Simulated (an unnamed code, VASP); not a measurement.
One calculation of Li, two programs

Contents of INCAR:

```
ALGO     = Normal         # electronic algorithm
EDIFF    = 1E-7           # SCF threshold, eV
EDIFFG   = -0.002         # ionic threshold
ENCUT    = 750            # plane-wave cutoff, eV
GGA      = PS             # functional
GGA_COMPAT= False        
IBRION   = 2              # ionic algorithm
ISIF     = 3              # what is computed and relaxed
ISMEAR   = -1             # smearing method
LASPH    = True           # aspherical terms in the spheres
LCHARG   = False          # write CHGCAR
LREAL    = False          # projectors in reciprocal space
LWAVE    = False          # write WAVECAR
NELM     = 120            # most SCF steps
NELMIN   = 4            
NSW      = 100            # ionic steps
PREC     = Accurate       # precision mode
SIGMA    = 0.1            # smearing width, eV
```

The input KPOINTS:

```
k-points
0
Gamma
  14 14 14
```

File POSCAR:

```
Li
1.0
    0.0000000000      2.2020000000      2.2020000000
    2.2020000000      0.0000000000      2.2020000000
    2.2020000000      2.2020000000      0.0000000000
Li
1
Direct
    0.0000000000      0.0000000000      0.0000000000
```

Input for the unnamed code:

```yaml
crystal:
  lattice:
    - [0.0, 2.202, 2.202]
    - [2.202, 0.0, 2.202]
    - [2.202, 2.202, 0.0]
  atoms:
    - { symbol: Li, position: [0.0, 0.0, 0.0] }
kpoints:
  mp_grid: { grid: [14, 14, 14] }
scf:
  occupations: { method: fermi_dirac, width: 0.1 }
hamiltonian:
  xc: pbesol
  pseudopotentials: { kind: paw }
relax:
  f_tol: 0.002
  max_steps: 80
  cell: {}
output:
  forces: true
  stress: true
```

Alike in both runs: task relaxation of cell and atoms; functional PBEsol; k mesh 14 × 14 × 14; occupations fermi-dirac, width 0.1 eV; no spin polarisation.

```csv
,VASP,unnamed code
version,VASP 6.6.1,unnamed code
potentials or method,"VASP PAW PBE potentials, release 64 (Li_sv)","PAW with the unnamed code's default frozen-core files, scalar-relativistic"
plane-wave cutoff (eV),750,420
valence electrons in the cell,3,3
```

VASP gave:

| Item | Value |
| --- | --- |
| relaxed volume (Å³/atom) | 20.06 |
| relaxed length of the cell vector where the two differ most in proportion (Å) | 3.050 |

**Question.** What did the unnamed code give for the same quantities?

**Answer.** Relaxed volume (Å³/atom): 20.15; relaxed length of the cell vector where the two differ most in proportion (Å): 3.054.

VASP's potentials were made for PBE, not for PBEsol.

Run times:

|  | unnamed code | VASP |
| --- | --- | --- |
| wall time | 3.3 s | not given |
| run on | 1 thread | 1 core |
| processor | Arm Neoverse V1 | Intel Xeon 8259CL |
| launch command | `dft run input.yaml --threads 1 --pin off --max-ram 3072MiB --backend cpu --events-out ev --progress --plain --runs-dir out` | `mpirun -np 1 vasp_std > vasp.out` |

Each time is that of a single run on a shared host, so it is rough. The unnamed code's time covers its whole relaxation, of 4 steps. The unnamed code was a development build.
